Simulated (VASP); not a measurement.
Set up this calculation in VASP 6.6.1, as the native input.

| Property | Result |
| --- | --- |
| Task | single point |
| Functional | PBE |
| Potentials or basis | VASP PAW PBE potentials, release 64 (Al, Ni) |
| Cutoff | 520 eV |
| k mesh | 4 × 4 × 4 |
| Occupations | methfessel-paxton, width 0.1 eV |
| Spin | no spin polarisation |
| Dipole correction | no |
| Further INCAR settings | LREAL = Auto; ALGO = Normal; EDIFF = 1e-07; NBANDS = 124 |

The structure of Al15Ni16 (a cell with a defect) lies in POSCAR:

```
Al15Ni16
1.0
    0.0000000000      5.7836525300      5.7836525300
    5.7836525300      0.0000000000      5.7836525300
    5.7836525300      5.7836525300      0.0000000000
Al Ni
15 16
Direct
    0.1244125100      0.1251628000      0.1245052500
    0.1272765500      0.6228104500      0.6218740600
    0.1272271800      0.1275865600      0.6220663600
    0.3747950700      0.3751177500      0.8747308400
    0.1274191100      0.6223602300      0.1271187000
    0.3747698700      0.8750626400      0.3746737800
    0.3745165800      0.8750926200      0.8746756900
    0.6220742300      0.1275085900      0.1275376000
    0.8748735200      0.3748526100      0.3745267200
    0.6221854900      0.1276561400      0.6221621400
    0.8745367800      0.3747783800      0.8750719100
    0.6223629000      0.6221516800      0.1273031300
    0.8745749900      0.8750325800      0.3747413800
    0.6249329100      0.6250012700      0.6247889900
    0.8748938200      0.8749544000      0.8745980700
   -0.0000974300      0.0002773900      0.0003243300
    0.2498450800      0.2497743500      0.2493101100
    0.0001841700      0.0007792100      0.4974783300
    0.2495807000      0.2506915300      0.7496292700
    0.0009985500      0.4985701800     -0.0008279300
    0.2496913800      0.7500828300      0.2495256100
   -0.0005229500      0.4999345800      0.4999906000
    0.2517813100      0.7496660000      0.7486445100
    0.4981550000      0.0005087600      0.0003266900
    0.7491951600      0.2496239100      0.2502230000
    0.4995971100      0.0001915800      0.4998761100
    0.7488582900      0.2513087500      0.7500610800
    0.4997342400      0.4998229200     -0.0002913200
    0.7493746900      0.7491868700      0.2515643700
    0.5000479400      0.5002618900      0.4995899100
    0.7491111600      0.7494477300      0.7497198600
```

The input as run:

INCAR

```
SYSTEM = Al15Ni16
  ALGO = Normal
  EDIFF = 1E-7
  ENCUT = 520
  GGA = PE
  ISIF = 2
  ISMEAR = 1
  LASPH = .TRUE.
  LCHARG = .FALSE.
  LREAL = Auto
  LUSENCCL = .FALSE.
  LWAVE = .FALSE.
  NBANDS = 124
  NELM = 60
  PREC = Accurate
  SIGMA = 0.1
```

KPOINTS

```
k-points
0
G
  4 4 4
  0 0 0
```

Potentials or basis: VASP PAW PBE potentials, release 64 (Al, Ni).

Command:

```sh
$ cat potpaw_PBE.64/Al/POTCAR potpaw_PBE.64/Ni/POTCAR > POTCAR
$ mpirun -np 1 vasp_std > vasp.out
```

Results of the run:

```yaml
Pressure: -1.8 GPa
Largest_force: 0.083 eV/Å
Band_gap_on_the_k_mesh: zero (an odd number of electrons rules out a gap without spin polarisation)
```

Run time: 9.2 min on 1 × NVIDIA H100 80GB with 1 thread of AMD EPYC 7R13 Processor (Zen 3), with other jobs on the host, peak memory 2.2 GiB.
